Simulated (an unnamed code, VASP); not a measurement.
LuAl3N4 in VASP and in the unnamed code

File INCAR:

```
SYSTEM = LuAl3N4
PREC     = Accurate       ! precision mode
ENCUT    = 1330           ! plane-wave cutoff, eV
EDIFF    = 1E-6           ! SCF threshold, eV
ISMEAR   = 0              ! smearing method
SIGMA    = 0.1            ! smearing width, eV
LREAL    = .FALSE.        ! projectors in reciprocal space
LASPH    = .TRUE.         ! aspherical terms in the spheres
NELM     = 120            ! most SCF steps
ALGO     = Normal         ! electronic algorithm
ISIF     = 2              ! what is computed and relaxed
LWAVE    = .FALSE.        ! write WAVECAR
LCHARG   = .FALSE.        ! write CHGCAR
GGA      = PE             ! functional
NBANDS   = 37             ! bands
GGA_COMPAT= .FALSE.
```

The input KPOINTS:

```
regular mesh
0
G
  6 6 2
  0 0 0
```

File POSCAR:

```
LuAl3N4
1.0
    3.2041210862      0.0000000000      0.0000000000
   -1.6020605431      2.7748502574      0.0000000000
    0.0000000000      0.0000000000     10.5018088898
Lu Al N
1 3 4
Direct
    1.0000000000      1.0000000000      0.9024435749
    0.3333333333      0.6666666667      0.6544826589
    0.3333333333      0.6666666667      0.1780167657
    0.6666666667      0.3333333333      0.4165746469
    0.3333333333      0.6666666667      0.4759933563
    0.3333333333      0.6666666667      0.9999624971
    0.6666666667      0.3333333333      0.2377942014
    0.6666666667      0.3333333333      0.7212322990
```

Input for the unnamed code:

```yaml
crystal:
  lattice:
    - [3.2041210862, 0.0, 0.0]
    - [-1.6020605431, 2.7748502574, 0.0]
    - [0.0, 0.0, 10.5018088898]
  atoms:
    - { symbol: Lu, position: [1.0, 1.0, 0.9024435749] }
    - { symbol: Al, position: [0.3333333333, 0.6666666667, 0.6544826589] }
    - { symbol: Al, position: [0.3333333333, 0.6666666667, 0.1780167657] }
    - { symbol: Al, position: [0.6666666667, 0.3333333333, 0.4165746469] }
    - { symbol: "N", position: [0.3333333333, 0.6666666667, 0.4759933563] }
    - { symbol: "N", position: [0.3333333333, 0.6666666667, 0.9999624971] }
    - { symbol: "N", position: [0.6666666667, 0.3333333333, 0.2377942014] }
    - { symbol: "N", position: [0.6666666667, 0.3333333333, 0.721232299] }
basis:
  ecutwfc: 420
kpoints:
  mp_grid: { grid: [6, 6, 2] }
hamiltonian:
  xc: pbe
scf:
  occupations: { method: gaussian, width: 0.1 }
  lower_state_search: "off"
output:
  forces: true
  stress: true
  eigenvalues: true
```

Alike in both runs: task single point; functional PBE; k mesh 6 × 6 × 2; occupations gaussian, width 0.1 eV; no spin polarisation.

|  | VASP | unnamed code |
| --- | --- | --- |
| version | VASP 6.6.1 | unnamed code |
| potentials or method | VASP PAW PBE potentials, release 64 (Lu, Al, N_h) | scalar-relativistic, plane waves, PAW |
| plane-wave cutoff (eV) | 1330 | 420 |
| valence electrons in the cell | 54 | 54 |

|  | VASP | unnamed code | unnamed code less VASP |
| --- | --- | --- | --- |
| gap on the k mesh at the Fermi level (eV) | 2.86 | 2.87 | +0.007 |
| least direct gap on the mesh (eV) | 2.86 | 2.87 | +0.007 |
| pressure (GPa) | 0.2 | 0.0 | -0.17 |
| rms of the force components (eV/Å) | 0.035 | 0.002 | -0.0329 |

Atom by atom the forces differ by 0.034 eV/Å (rms over components). The functional is the same, so the differences come from potentials, cutoffs and numerics.

Neither program's run includes spin-orbit coupling.

Run times:

|  | VASP | unnamed code |
| --- | --- | --- |
| wall time | not given | 9.1 s |
| run on | 1 core | 1 thread |
| processor | Intel Xeon Platinum 8259CL (Skylake/Cascade Lake) | Intel Xeon at 2.5 GHz (Skylake/Cascade Lake) |
| launch command | `mpirun -np 1 vasp_std > vasp.out` | `dft run input.yaml --threads 1 --pin off --max-ram 2560MiB --backend cpu --events-out ev --progress --plain --runs-dir out` |

Each time is that of a single run on a shared host, so it is rough. A time includes anything else that the run computed. The unnamed code was a development build.
